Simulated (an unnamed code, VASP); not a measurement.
# One calculation of MgSe, two programs

Contents of INCAR:

```
PREC = Accurate
ENCUT = 520
EDIFF = 1E-8
ISMEAR = -1
SIGMA = 0.02
LREAL = F
LASPH = T
NELM = 120
ALGO = Normal
ISIF = 2
LWAVE = F
LCHARG = F
GGA = PE
LEFG = T
NBANDS = 11
GGA_COMPAT = F
```

Contents of KPOINTS:

```
regular mesh
0
Gamma
  2 2 2
```

POSCAR

```
MgSe
1.0
    0.0000000000      2.7255000000      2.7255000000
    2.7255000000      0.0000000000      2.7255000000
    2.7255000000      2.7255000000      0.0000000000
Mg Se
1 1
Direct
    0.0000000000      0.0000000000      0.0000000000
    0.5000000000      0.5000000000      0.5000000000
```

Input for the unnamed code:

```yaml
crystal:
  lattice:
    - [0.0, 2.7255, 2.7255]
    - [2.7255, 0.0, 2.7255]
    - [2.7255, 2.7255, 0.0]
  atoms:
    - { symbol: Mg, position: [0.0, 0.0, 0.0] }
    - { symbol: Se, position: [0.5, 0.5, 0.5] }
kpoints:
  mp_grid: { grid: [2, 2, 2] }
scf:
  occupations: { method: fermi_dirac, width: 0.02 }
hamiltonian:
  xc: pbe
  pseudopotentials: { kind: paw }
output:
  forces: true
  stress: true
  eigenvalues: true
  efg: { contact_densities: true }
```

Alike in both runs: task electric field gradients; functional PBE; k mesh 2 × 2 × 2; occupations fermi-dirac, width 0.02 eV; no spin polarisation.

|  | VASP | unnamed code |
| --- | --- | --- |
| version | VASP 6.6.1 | unnamed code |
| potentials or method | VASP PAW PBE potentials, release 64 (Mg, Se) | PAW with the unnamed code's default frozen-core files, scalar-relativistic |
| plane-wave cutoff (eV) | 520 | 420 |
| valence electrons in the cell | 8 | 26 |

The unnamed code gave:

* gap on the k mesh at the Fermi level (eV): 1.48
* pressure (GPa): 8.7

Task: Which values does VASP return?

Result: gap on the k mesh at the Fermi level (eV): 1.45; pressure (GPa): 8.7.

The functional is the same, so the differences come from potentials, cutoffs and numerics. VASP's potentials hold 8 valence electrons a cell and the unnamed code's 26, so a difference there can come from the potentials and not from the codes.

The k mesh is coarse, so the values compare programs but aren't converged.
